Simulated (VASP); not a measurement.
# CuSi16 (a cell with a defect) in VASP: further runs

Runs on CuSi16 (a cell with a defect). Level: PBE. Tasks: single point.

Everything below comes from runs of VASP 6.6.1. Logs are shortened: lines on timing, memory, paths and dates and some standing lists are left out, and cuts for length are marked.

### Step 1. The cell of the first run

The cell holds a defect, 17 atoms: a = 7.679 Å, b = 7.679 Å, c = 7.679 Å, α = 60.00°, β = 60.00°, γ = 60.00°.

### Step 2. Single point, PBE

Contents of INCAR:

```
ALGO     = Normal         # electronic algorithm
EDIFF    = 1E-6           # SCF threshold, eV
ENCUT    = 520            # plane-wave cutoff, eV
GGA      = PE             # functional
ISIF     = 2              # what is computed and relaxed
ISMEAR   = 0              # smearing method
LASPH    = True           # aspherical terms in the spheres
LCHARG   = True           # write CHGCAR
LELF     = True           # ELF
LREAL    = Auto         
LVHAR    = True         
LWAVE    = False          # write WAVECAR
NBANDS   = 52             # bands
NELECT   = 74.0         
NELM     = 100            # most SCF steps
PREC     = Accurate       # precision mode
SIGMA    = 0.05           # smearing width, eV
```

Contents of KPOINTS:

```
k-points
0
Gamma
  2 2 2
```

Contents of POSCAR:

```
CuSi16
1.0
    0.0000000000      5.4300000000      5.4300000000
    5.4300000000      0.0000000000      5.4300000000
    5.4300000000      5.4300000000      0.0000000000
Si Cu
16 1
Direct
    0.0107693425      0.0107473449      0.0018248771
    0.1184837460      0.1184152433      0.1575848908
   -0.0108020146     -0.0109311589      0.5292425710
    0.1286171993      0.1284126371      0.6274943529
    0.0061315640      0.4863522530     -0.0029535558
    0.1362608279      0.6268612501      0.1158204934
    0.0053392769      0.5009277405      0.4878968492
    0.1300658742      0.6151781436      0.6230955520
    0.4864257942      0.0060161414     -0.0027956495
    0.6269972007      0.1361617632      0.1158737840
    0.5010976696      0.0051041843      0.4879501269
    0.6152822952      0.1298298059      0.6232024188
    0.5075919398      0.5075322692     -0.0287037832
    0.6233685623      0.6231676691      0.1138716457
    0.5026747131      0.5024607519      0.4864208429
    0.6327873208      0.6325409260      0.6001696913
    0.8517588882      0.8516182355      0.9533828924
```

Potentials or basis: VASP PAW PBE potentials, release 64 (Si, Cu).

Started as:

```console
> cat potpaw_PBE.64/Si/POTCAR potpaw_PBE.64/Cu/POTCAR > POTCAR
> mpirun -np 1 vasp_std > vasp.out
```

OUTCAR:

```text
EDIFF = 1E-6
   ENCUT = 520
   GGA = PE
   ISIF = 2
   ISMEAR = 0
   LASPH = True
   LREAL = Auto
   NELECT = 74.0
   NELM = 100
   PREC = Accurate

 ion  position               nearest neighbor table
   1  0.011  0.011  0.002-   2 2.34   4 2.35  17 2.35  10 2.41   6 2.41
   2  0.118  0.118  0.158-   9 2.32   5 2.32   3 2.33   1 2.34
   3  0.989  0.989  0.529-   2 2.33   8 2.35  12 2.35   4 2.37  17 2.66
   4  0.129  0.128  0.627-  11 2.34   7 2.34   1 2.35   3 2.37
   5  0.006  0.486  0.997-   2 2.32   8 2.34  17 2.35  14 2.40   6 2.44
   6  0.136  0.627  0.116-  13 2.33   7 2.33   1 2.41   5 2.44  17 2.47
   7  0.005  0.501  0.488-   6 2.33  16 2.34   4 2.34   8 2.35
   8  0.130  0.615  0.623-  15 2.34   5 2.34   7 2.35   3 2.35
   9  0.486  0.006  0.997-   2 2.32  12 2.35  17 2.35  14 2.40  10 2.44
  10  0.627  0.136  0.116-  13 2.33  11 2.33   1 2.41   9 2.44  17 2.47
  11  0.501  0.005  0.488-  10 2.33  16 2.34   4 2.34  12 2.35
  12  0.615  0.130  0.623-  15 2.34   9 2.35  11 2.35   3 2.35
  13  0.508  0.508  0.971-  16 2.33   6 2.33  10 2.33  14 2.35
  14  0.623  0.623  0.114-  15 2.34  13 2.35   5 2.40   9 2.40  17 2.53
  15  0.503  0.502  0.486-  14 2.34   8 2.34  12 2.34  16 2.35
  16  0.633  0.633  0.600-  13 2.33   7 2.34  11 2.34  15 2.35
  17  0.852  0.852  0.953-   5 2.35   9 2.35   1 2.35   6 2.47  10 2.47  14 2.53   3 2.66

  LATTYP: Found a face centered cubic cell.
 ALAT       =    10.8600000000

  Lattice vectors:

 A1 = (   0.0000000000,   5.4300000000,   5.4300000000)
 A2 = (   5.4300000000,   0.0000000000,   5.4300000000)
 A3 = (   5.4300000000,   5.4300000000,   0.0000000000)

Analysis of symmetry for initial positions (statically):
=====================================================================
 Subroutine PRICEL returns:
 Original cell was already a primitive cell.

 Routine SETGRP: Setting up the symmetry group for a
 face centered cubic supercell.

 Subroutine GETGRP returns: Found  1 space group operations
 (whereof  1 operations were pure point group operations)
 out of a pool of 48 trial point group operations.

The static configuration has the point symmetry C_1 .

Analysis of symmetry for dynamics (positions and initial velocities):
=====================================================================
 Subroutine PRICEL returns:
 Original cell was already a primitive cell.

 Routine SETGRP: Setting up the symmetry group for a
 face centered cubic supercell.

 Subroutine GETGRP returns: Found  1 space group operations
 (whereof  1 operations were pure point group operations)
 out of a pool of 48 trial point group operations.

The dynamic configuration has the point symmetry C_1 .

 Subroutine INISYM returns: Found  1 space group operations
 (whereof  1 operations are pure point group operations),
 and found     1 'primitive' translations

----------------------------------------------------------------------------------------

                                     Primitive cell

  volume of cell :     320.2060

  direct lattice vectors                    reciprocal lattice vectors
     0.000000000  5.430000000  5.430000000    -0.092081031  0.092081031  0.092081031
     5.430000000  0.000000000  5.430000000     0.092081031 -0.092081031  0.092081031
     5.430000000  5.430000000  0.000000000     0.092081031  0.092081031 -0.092081031

  length of vectors
     7.679179644  7.679179644  7.679179644     0.159489025  0.159489025  0.159489025

  position of ions in fractional coordinates (direct lattice)
     0.010769342  0.010747345  0.001824877
     0.118483746  0.118415243  0.157584891
     0.989197985  0.989068841  0.529242571
     0.128617199  0.128412637  0.627494353
     0.006131564  0.486352253  0.997046444
     0.136260828  0.626861250  0.115820493
[... 9 lines left out ...]
     0.632787321  0.632540926  0.600169691
     0.851758888  0.851618235  0.953382892

  ion indices of the primitive-cell ions
   primitive index   ion index
                 1           1
                 2           2
                 3           3
                 4           4
                 5           5
                 6           6
[... 9 lines left out ...]
                16          16
                17          17

----------------------------------------------------------------------------------------

 KPOINTS: k-points

Automatic generation of k-mesh.
 Grid dimensions read from file:
 generate k-points for:    2    2    2

 Generating k-lattice:

  Cartesian coordinates                     Fractional coordinates (reciprocal lattice)
    -0.046040516  0.046040516  0.046040516     0.500000000  0.000000000  0.000000000
     0.046040516 -0.046040516  0.046040516     0.000000000  0.500000000  0.000000000
     0.046040516  0.046040516 -0.046040516     0.000000000  0.000000000  0.500000000

  Length of vectors
     0.079744512  0.079744512  0.079744512

  Shift w.r.t. Gamma in fractional coordinates (k-lattice)
     0.000000000  0.000000000  0.000000000

 Subroutine IBZKPT returns following result:
 ===========================================

 Found      8 irreducible k-points:

 Following reciprocal coordinates:
            Coordinates               Weight
  0.000000  0.000000  0.000000      1.000000
  0.500000  0.000000  0.000000      1.000000
  0.000000  0.500000  0.000000      1.000000
  0.000000  0.000000  0.500000      1.000000
  0.500000  0.500000  0.500000      1.000000
  0.500000  0.500000  0.000000      1.000000
  0.000000  0.500000  0.500000      1.000000
  0.500000  0.000000  0.500000      1.000000
   k-points           NKPTS =      8   k-points in BZ     NKDIM =      8   number of bands    NBANDS=     52
   number of dos      NEDOS =    301   number of ions     NIONS =     17
   total plane-waves  NPLWV = 216000
   dimension x,y,z NGX =    60 NGY =   60 NGZ =   60
   dimension x,y,z NGXF=   120 NGYF=  120 NGZF=  120
   ions per type =              16   1
   NGX,Y,Z   is equivalent  to a cutoff of  12.99, 12.99, 12.99 a.u.
   NGXF,Y,Z  is equivalent  to a cutoff of  25.98, 25.98, 25.98 a.u.
 SYSTEM =  unknown system
   PREC   = accura    normal or accurate (medium, high low for compatibility)
   ISTART =      0    job   : 0-new  1-cont  2-samecut
   ICHARG =      2    charge: 1-file 2-atom 10-const
   ISPIN  =      1    spin polarized calculation?
   LNONCOLLINEAR =      F non collinear calculations
   LSORBIT =      F    spin-orbit coupling
   LASPH  =      T    aspherical Exc in radial PAW
   ENCUT  =  520.0 eV  38.22 Ry    6.18 a.u.  14.28 14.28 14.28*2*pi/ulx,y,z
   NELM   =    100;   NELMIN=  2; NELMDL= -5     # of ELM steps
   EDIFF  = 0.1E-05   stopping-criterion for ELM
   LREAL  =      T    real-space projection
   EDIFFG = 0.1E-04   stopping-criterion for IOM
   NSW    =      0    number of steps for IOM
   IBRION =     -1    ionic relax: 0-MD 1-quasi-New 2-CG
   NFREE  =      0    steps in history (QN), initial steepest desc. (CG)
   ISIF   =      2    stress and relaxation
   ISYM   =      2    0-nonsym 1-usesym 2-fastsym
   POTIM  = 0.5000    time-step for ionic-motion
   TEBEG  =    0.0;   TEEND  =   0.0 temperature during run
   PSTRESS=    0.0 pullay stress
   NELECT =      74.0000    total number of electrons
   NUPDOWN=      -1.0000    fix difference up-down
   EMIN   =  10.00;   EMAX   =-10.00  energy-range for DOS
   EFERMI =   0.00;   METHOD = LEGACY
   ISMEAR =     0;   SIGMA  =   0.05  broadening in eV -4-tet -1-fermi 0-gaus
   EFERMI_NEDOS =   21; number of points for ismear=-14 and -15
   IALGO  =     38    algorithm
   IMIX   =      4    mixing-type and parameters
     AMIX     =   0.40;   BMIX     =  1.00
     AMIX_MAG =   1.60;   BMIX_MAG =  1.00
  volume/ion in A,a.u.               =      18.84       127.11
  Fermi-wavevector in a.u.,A,eV,Ry     =   1.004636  1.898488 13.732283  1.009294
  Thomas-Fermi vector in A             =   2.137265
   LORBIT       =      0    0 simple, 1 ext, 2 COOP (PROOUT), +10 PAW based schemes
   GGA     = PE    functional components
   LHFCALC =     F    Hartree Fock is set to
   AEXX    =    0.0000 exact exchange contribution
   IVDW    =     0    specifies the selected vdW correction
   LEPSILON=     F    determine dielectric tensor
   LRPA    =     F    only Hartree local field effects (RPA)
 non-spin polarized calculation
 Gauss-broadening in eV      SIGMA  =   0.05
  energy-cutoff  :      520.00
  volume of cell :      320.21
 maximum number of plane-waves:      8646
 NGX is ok and might be reduce to    60

 number of electron      74.0000003 magnetization

 Free energy of the ion-electron system (eV)
  ---------------------------------------------------
  ext. energy  EPLUGINS =         0.00000000
  ---------------------------------------------------
  free energy    TOTEN  =       -94.22296920 eV

  energy without entropy =      -94.22184869  energy(sigma->0) =      -94.22240895

 E-fermi :   6.4003     XC(G=0):  -9.6097

 val. band max:        6.3325139706   @ k =   0.0000   0.0000   0.0000
 cond. band min:       6.4681452529   @ k =   0.0000   0.0000   0.0000
 fundamental gap:      0.1356312822
 Fermi energy:         6.4003296216

 k-point     1 :       0.0000    0.0000    0.0000
  band No.  band energies     occupation
      1      -5.8948      2.00000
      2      -3.5308      2.00000
      3      -3.5133      2.00000
      4      -3.4893      2.00000
      5      -3.4667      2.00000
      6      -2.0103      2.00000
[... 41 lines left out ...]
     48       8.4756      0.00000
     49       8.5683      0.00000

 k-point     2 :       0.5000    0.0000    0.0000
  band No.  band energies     occupation
      1      -5.1984      2.00000
      2      -4.9645      2.00000
      3      -3.3070      2.00000
      4      -3.2500      2.00000
      5      -3.1514      2.00000
      6      -3.0375      2.00000
[... 41 lines left out ...]
     48       9.8270      0.00000
     49       9.9591      0.00000

 k-point     3 :       0.0000    0.5000    0.0000
  band No.  band energies     occupation
      1      -5.1983      2.00000
      2      -4.9648      2.00000
      3      -3.3072      2.00000
      4      -3.2494      2.00000
      5      -3.1515      2.00000
      6      -3.0376      2.00000
[... 41 lines left out ...]
     48       9.8273      0.00000
     49       9.9596      0.00000

 k-point     4 :       0.0000    0.0000    0.5000
  band No.  band energies     occupation
      1      -5.2576      2.00000
      2      -4.8996      2.00000
      3      -3.2401      2.00000
      4      -3.2292      2.00000
      5      -3.2034      2.00000
      6      -3.0654      2.00000
[... 41 lines left out ...]
     48       9.8120      0.00000
     49       9.8423      0.00000

 k-point     5 :       0.5000    0.5000    0.5000
  band No.  band energies     occupation
      1      -5.1925      2.00000
      2      -4.9774      2.00000
      3      -3.3111      2.00000
      4      -3.2242      2.00000
      5      -3.1477      2.00000
      6      -3.0356      2.00000
[... 41 lines left out ...]
     48       9.8139      0.00000
     49       9.9113      0.00000

 k-point     6 :       0.5000    0.5000    0.0000
  band No.  band energies     occupation
      1      -4.9289      2.00000
      2      -4.7217      2.00000
      3      -3.8827      2.00000
      4      -3.7631      2.00000
      5      -3.7605      2.00000
      6      -3.7311      2.00000
[... 41 lines left out ...]
     48      10.4742      0.00000
     49      10.4918      0.00000

 k-point     7 :       0.0000    0.5000    0.5000
  band No.  band energies     occupation
      1      -4.9337      2.00000
      2      -4.7152      2.00000
      3      -3.8829      2.00000
      4      -3.7741      2.00000
      5      -3.7464      2.00000
      6      -3.7371      2.00000
[... 41 lines left out ...]
     48      10.4718      0.00000
     49      10.4869      0.00000

 k-point     8 :       0.5000    0.0000    0.5000
  band No.  band energies     occupation
      1      -4.9341      2.00000
      2      -4.7147      2.00000
      3      -3.8824      2.00000
      4      -3.7745      2.00000
      5      -3.7462      2.00000
      6      -3.7374      2.00000
[... 41 lines left out ...]
     48      10.4716      0.00000
     49      10.4868      0.00000
 [bands above 49 left out]

------------------------ aborting loop because EDIFF is reached ----------------------------------------

  FORCE on cell =-STRESS in cart. coord.  units (eV):
  Direction    XX          YY          ZZ          XY          YZ          ZX
  --------------------------------------------------------------------------------------
  -------------------------------------------------------------------------------------
  Total       -1.3607446     -1.3524341     -1.9386186     -0.7211133     -0.0730597     -0.0894529
  in kB       -6.8085982     -6.7670162     -9.7000389     -3.6081501     -0.3655604     -0.4475852
  external PRESSURE =      -7.7585511 kB  Pullay stress =       0.0000000 kB

 VOLUME and BASIS-vectors are now :
 -----------------------------------------------------------------------------
  energy-cutoff  :      520.00
  volume of cell :      320.21
      direct lattice vectors                 reciprocal lattice vectors
     0.000000000  5.430000000  5.430000000    -0.092081031  0.092081031  0.092081031
     5.430000000  0.000000000  5.430000000     0.092081031 -0.092081031  0.092081031
     5.430000000  5.430000000  0.000000000     0.092081031  0.092081031 -0.092081031

 POSITION                                       TOTAL-FORCE (eV/Angst)
 -----------------------------------------------------------------------------------
      0.06827      0.06839      0.11684         0.002910      0.006850      0.000374
      1.49868      1.49905      1.28636        -0.004270     -0.003202      0.004245
      8.24443      8.24513     10.74199        -0.002829     -0.003460      0.000667
      4.10457      4.10569      1.39567         0.000392     -0.002227     -0.000724
      8.05485      5.44726      2.67419        -0.005806      0.005430     -0.004553
      4.03276      1.36880      4.14375         0.000122      0.006960      0.001764
[... 9 lines left out ...]
      6.69362      6.69496      6.87073         0.002102      0.001161      0.000322
      9.80116      9.80192      9.24934        -0.006050     -0.007884      0.006509
 -----------------------------------------------------------------------------------
    total drift:                                0.005364      0.005367      0.003339

  FREE ENERGIE OF THE ION-ELECTRON SYSTEM (eV)
  ---------------------------------------------------
  free  energy   TOTEN  =       -94.2229691991 eV

  energy  without entropy=      -94.2218486926  energy(sigma->0) =      -94.22240895
```

Wall time 8.9 min (1 thread of Intel Xeon Platinum 8488C (Sapphire Rapids), shared host); peak memory 0.48 GiB.

What came out:

```yaml
Free_energy: -94.2230 eV
Largest_force: 0.012 eV/Å
```

Forces in eV/Å, atoms in the order of the input:
```
Si   0.003  0.007  0.000
Si  -0.004 -0.003  0.004
Si  -0.003 -0.003  0.001
Si   0.000 -0.002 -0.001
Si  -0.006  0.005 -0.005
Si   0.000  0.007  0.002
Si   0.000  0.001 -0.001
Si   0.001  0.000  0.002
Si   0.001 -0.006 -0.004
Si   0.009 -0.003  0.001
Si   0.000  0.000  0.000
Si   0.002  0.004  0.001
Si   0.000  0.002 -0.004
Si   0.003 -0.001 -0.003
Si  -0.001  0.001 -0.002
Si   0.002  0.001  0.000
Cu  -0.006 -0.008  0.007
```

Caveat: the k points lie up to 0.50 Å⁻¹ apart; the cell carries a net charge on a neutralising background, which shifts energy and pressure; the cell is charged against a uniform background, so pressure and absolute levels hang on convention.

(Part 1 of 2 ends here.)
